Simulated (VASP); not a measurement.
# BaTiO3 (Pm-3m) in VASP: single point with r2SCAN

Aim: the single point of BaTiO3 with r2SCAN.

All numbers are computed with VASP 6.6.1; they aren't measurements. Logs are shortened: lines on timing, memory, paths and dates and some standing lists are left out, and cuts for length are marked.

**1. The cell of the first run**

The structure is cubic, space group Pm-3m (No. 221). Conventional cell: a = 3.998 Å, b = 3.998 Å, c = 3.998 Å, α = 90.00°, β = 90.00°, γ = 90.00°. Within 3.7 Å of Ba (site symmetry m-3m) lie 12 O at 2.83 Å and 8 Ti at 3.46 Å. Ti (site symmetry m-3m) has 6 O at 2.00 Å within 2.6 Å. O (site symmetry 4/mmm) has 2 Ti at 2.00 Å within 2.6 Å.

**2. Single point, r2SCAN, collinear spin**

File POSCAR:

```
BaTiO3
1.0
    3.9980645376      0.0000000000      0.0000000000
    0.0000000000      3.9980645376      0.0000000000
    0.0000000000      0.0000000000      3.9980645376
Ba Ti O
1 1 3
Direct
    0.0000000000      0.0000000000      0.0000000000
    0.5000000000      0.5000000000      0.5000000000
    0.0000000000      0.5000000000      0.5000000000
    0.5000000000      0.0000000000      0.5000000000
    0.5000000000      0.5000000000      0.0000000000
```

File INCAR.step1:

```
PREC     = Accurate       # precision mode
ENCUT    = 660            # plane-wave cutoff, eV
ISMEAR   = 0              # smearing method
SIGMA    = 0.1            # smearing width, eV
LREAL    = F              # projectors in reciprocal space
LASPH    = T              # aspherical terms in the spheres
NELM     = 200            # most SCF steps
ISPIN    = 2              # spin polarisation
MAGMOM   = 0 1 0 0 0      # initial moments
LMAXMIX  = 4              # l up to which the mixer works
NBANDS   = 32             # bands
GGA      = PE             # functional
ALGO     = Normal         # electronic algorithm
EDIFF    = 1E-5           # SCF threshold, eV
LWAVE    = T              # write WAVECAR
LCHARG   = F              # write CHGCAR
GGA_COMPAT= F
```

File INCAR.step2:

```
PREC     = Accurate       # precision mode
ENCUT    = 660            # plane-wave cutoff, eV
EDIFF    = 1E-6           # SCF threshold, eV
ISMEAR   = 0              # smearing method
SIGMA    = 0.1            # smearing width, eV
LREAL    = F              # projectors in reciprocal space
LASPH    = T              # aspherical terms in the spheres
NELM     = 200            # most SCF steps
ALGO     = Normal         # electronic algorithm
ISIF     = 2              # what is computed and relaxed
LWAVE    = F              # write WAVECAR
LCHARG   = F              # write CHGCAR
ISPIN    = 2              # spin polarisation
MAGMOM   = 0 1 0 0 0      # initial moments
LORBIT   = 11             # projections on sites
LMAXMIX  = 4              # l up to which the mixer works
METAGGA  = R2SCAN         # meta-GGA
LMIXTAU  = T            
NBANDS   = 32             # bands
ISTART   = 1            
GGA_COMPAT= F
```

File KPOINTS:

```
Automatic mesh
0
Gamma
  4 4 4
```

Potentials or basis: VASP PAW PBE potentials, release 64 (Ba_sv, Ti_sv, O).

The run is started by

```
> cat potpaw_PBE.64/Ba_sv/POTCAR potpaw_PBE.64/Ti_sv/POTCAR potpaw_PBE.64/O/POTCAR > POTCAR
> cp INCAR.step1 INCAR
> mpirun -np 1 vasp_std > vasp.out
> cp INCAR.step2 INCAR
> mpirun -np 1 vasp_std > vasp.out
```

OUTCAR:

```text
PREC = Accurate
   ENCUT = 660
   EDIFF = 1E-6
   ISMEAR = 0
   LREAL = F
   LASPH = T
   NELM = 200
   ISIF = 2
   ISPIN = 2
   LORBIT = 11
   METAGGA = R2SCAN
   ISTART = 1

 ion  position               nearest neighbor table
   1  0.000  0.000  0.000-   3 2.83   4 2.83   5 2.83   3 2.83   4 2.83   3 2.83   5 2.83   3 2.83
                             4 2.83   5 2.83   4 2.83   5 2.83   2 3.46   2 3.46   2 3.46   2 3.46
   2  0.500  0.500  0.500-   3 2.00   4 2.00   5 2.00   5 2.00   4 2.00   3 2.00   1 3.46   1 3.46
                             1 3.46   1 3.46   1 3.46   1 3.46   1 3.46   1 3.46
   3  0.000  0.500  0.500-   2 2.00   2 2.00   1 2.83   1 2.83   1 2.83   1 2.83
   4  0.500  0.000  0.500-   2 2.00   2 2.00   1 2.83   1 2.83   1 2.83   1 2.83
   5  0.500  0.500  0.000-   2 2.00   2 2.00   1 2.83   1 2.83   1 2.83   1 2.83

  LATTYP: Found a simple cubic cell.
 ALAT       =     3.9980645376

  Lattice vectors:

 A1 = (   3.9980645376,   0.0000000000,   0.0000000000)
 A2 = (   0.0000000000,   3.9980645376,   0.0000000000)
 A3 = (   0.0000000000,   0.0000000000,   3.9980645376)

Analysis of symmetry for initial positions (statically):
=====================================================================
 Subroutine PRICEL returns:
 Original cell was already a primitive cell.

 Routine SETGRP: Setting up the symmetry group for a
 simple cubic supercell.

 Subroutine GETGRP returns: Found 48 space group operations
 (whereof 48 operations were pure point group operations)
 out of a pool of 48 trial point group operations.

The static configuration has the point symmetry O_h .

Analysis of symmetry for dynamics (positions and initial velocities):
=====================================================================
 Subroutine PRICEL returns:
 Original cell was already a primitive cell.

 Routine SETGRP: Setting up the symmetry group for a
 simple cubic supercell.

 Subroutine GETGRP returns: Found 48 space group operations
 (whereof 48 operations were pure point group operations)
 out of a pool of 48 trial point group operations.

The dynamic configuration has the point symmetry O_h .

Analysis of structural, dynamic, and magnetic symmetry:
=====================================================================
 Subroutine PRICEL returns:
 Original cell was already a primitive cell.

 Routine SETGRP: Setting up the symmetry group for a
 simple cubic supercell.

 Subroutine GETGRP returns: Found 48 space group operations
[... 125 lines left out ...]
 spin polarized calculation
 Gauss-broadening in eV      SIGMA  =   0.10
  energy-cutoff  :      660.00
  volume of cell :       63.91
 maximum number of plane-waves:      2517
 NGX is ok and might be reduce to    36

 number of electron      39.9999998 magnetization       0.0000000

 number of electron      39.9999998 magnetization      -0.0000000

 Free energy of the ion-electron system (eV)
  ---------------------------------------------------
  ext. energy  EPLUGINS =         0.00000000
  ---------------------------------------------------
  free energy    TOTEN  =       -74.23142628 eV

  energy without entropy =      -74.23142628  energy(sigma->0) =      -74.23142628

 E-fermi :   4.0149     XC(G=0): -11.9368

 val. band max:        3.5588534154   @ k =   0.5000   0.5000   0.5000
 cond. band min:       5.6847353768   @ k =   0.0000   0.0000   0.0000
 fundamental gap:      2.1258819614
 Fermi energy:         4.0149428234

 spin component 1

 k-point     1 :       0.0000    0.0000    0.0000
  band No.  band energies     occupation
      1     -55.3307      1.00000
      2     -30.4893      1.00000
      3     -30.4893      1.00000
      4     -30.4893      1.00000
      5     -21.9051      1.00000
      6     -14.3095      1.00000
[... 339 lines left out ...]
     31      17.3633      0.00000
     32      19.7785      0.00000
 Fermi energy:         4.0149428234

 spin component 2

 k-point     1 :       0.0000    0.0000    0.0000
  band No.  band energies     occupation
      1     -55.3307      1.00000
      2     -30.4893      1.00000
      3     -30.4893      1.00000
      4     -30.4893      1.00000
      5     -21.9051      1.00000
      6     -14.3095      1.00000
[... 339 lines left out ...]
     31      17.3633      0.00000
     32      19.7785      0.00000

------------------------ aborting loop because EDIFF is reached ----------------------------------------

  FORCE on cell =-STRESS in cart. coord.  units (eV):
  Direction    XX          YY          ZZ          XY          YZ          ZX
  --------------------------------------------------------------------------------------
  -------------------------------------------------------------------------------------
  Total        0.5150781      0.5150781      0.5150781      0.0000000     -0.0000000      0.0000000
  in kB       12.9132124     12.9132124     12.9132124      0.0000000     -0.0000000      0.0000000
  external PRESSURE =      12.9132124 kB  Pullay stress =       0.0000000 kB

 VOLUME and BASIS-vectors are now :
 -----------------------------------------------------------------------------
  energy-cutoff  :      660.00
  volume of cell :       63.91
      direct lattice vectors                 reciprocal lattice vectors
     3.998064538  0.000000000  0.000000000     0.250121025  0.000000000  0.000000000
     0.000000000  3.998064538  0.000000000     0.000000000  0.250121025  0.000000000
     0.000000000  0.000000000  3.998064538     0.000000000  0.000000000  0.250121025

 POSITION                                       TOTAL-FORCE (eV/Angst)
 -----------------------------------------------------------------------------------
      0.00000      0.00000      0.00000         0.000000      0.000000      0.000000
      1.99903      1.99903      1.99903         0.000000      0.000000      0.000000
      0.00000      1.99903      1.99903         0.000000      0.000000      0.000000
      1.99903      0.00000      1.99903         0.000000      0.000000      0.000000
      1.99903      1.99903      0.00000         0.000000      0.000000      0.000000
 -----------------------------------------------------------------------------------
    total drift:                                0.000000      0.000000      0.000000

  FREE ENERGIE OF THE ION-ELECTRON SYSTEM (eV)
  ---------------------------------------------------
  free  energy   TOTEN  =       -74.2314262787 eV

  energy  without entropy=      -74.2314262787  energy(sigma->0) =      -74.23142628

 total charge

# of ion       s       p       d       tot
------------------------------------------
    1        2.019   5.671   0.307   7.997
    2        2.206   6.273   1.627  10.105
    3        1.564   3.505   0.000   5.068
    4        1.564   3.505   0.000   5.068
    5        1.564   3.505   0.000   5.068
--------------------------------------------------
tot          8.915  22.458   1.934  33.307

 magnetization (x)

# of ion       s       p       d       tot
------------------------------------------
    1        0.000   0.000  -0.000  -0.000
    2        0.000   0.000  -0.000  -0.000
    3        0.000   0.000   0.000   0.000
    4        0.000   0.000   0.000   0.000
    5        0.000   0.000   0.000   0.000
--------------------------------------------------
tot          0.000   0.000  -0.000   0.000
```

Wall time 7.1 min (1 thread of Intel Xeon 8259CL, shared host); peak memory 0.29 GiB.

What came out:

| Item | Value |
| --- | --- |
| Free energy | -74.2314 eV |
| Pressure | 1.3 GPa |
| Band gap on the k mesh | 2.13 eV (least direct gap 2.28 eV) |
| Net moment | 0.00 μB per cell |
| Valence electrons inside the program's atomic spheres | Ba 8.00; Ti 10.11; O 5.07 |

Caveat: the PAW data sets were made with another functional, which shifts forces and pressure a little; spin-orbit coupling is left out, which moves the levels of the heavy elements. A k mesh can miss the band edges.
